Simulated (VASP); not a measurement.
A run of VASP 6.6.1 is set up as follows.

Contents of INCAR:

```
SYSTEM = MgI2
PREC = Accurate
ENCUT = 520
EDIFF = 1E-6
ISMEAR = 0
SIGMA = 0.05
LREAL = .FALSE.
LASPH = .TRUE.
NELM = 60
ALGO = Normal
ISIF = 2
LWAVE = .FALSE.
LCHARG = .FALSE.
LDIPOL = .TRUE.
IDIPOL = 3
DIPOL = 0.5 0.5 0.399
GGA = PE
IVDW = 12
NBANDS = 25
```

File KPOINTS:

```
regular mesh
0
G
  9 9 1
  0 0 0
```

Contents of POSCAR:

```
MgI2
1.0
    4.1311066717      0.0000000000      0.0000000000
   -2.0655533359      3.5776433235      0.0000000000
    0.0000000000      0.0000000000     24.2265083865
I Mg
4 2
Direct
    0.3333333333      0.6666666667      0.1857469483
    0.6666666667      0.3333333333      0.3243920489
    0.8333333333      1.0000000000      0.4745826563
    1.1666666667      0.6666666667      0.6132241442
    0.0000000000      0.0000000000      0.2551270452
    0.5000000000      0.3333333333      0.5438516115
```

Potentials or basis: VASP PAW PBE potentials, release 64 (I, Mg).

The run is started by

```console
$ cat potpaw_PBE.64/I/POTCAR potpaw_PBE.64/Mg/POTCAR > POTCAR
$ mpirun -np 1 vasp_std > vasp.out
```

Problem. Estimate the largest force.

Solution. 0.038 eV/Å.

Problem. What does it give for the dispersion energy per atom?

Solution. -0.270 eV.

Problem. What does it give for the band gap on the k mesh?

Solution. 3.50 eV (least direct gap 3.92 eV).

Forces in eV/Å, atoms in the order of the input:
```
I   -0.002  0.001  0.010
I   -0.029  0.021 -0.010
I    0.029 -0.021  0.010
I    0.002 -0.001 -0.010
Mg   0.000 -0.002  0.000
Mg   0.000  0.002  0.000
```

Caveat: the cell differs from its parent crystal (layers slid over each other, then relaxed in part); spin-orbit coupling is left out, which moves the levels of the heavy elements.

The PBE+D3(BJ) single point behind this (6 atoms in its input) took 6.4 min of wall time on one MPI rank of virtual AMD Turin. The host was shared with other jobs.
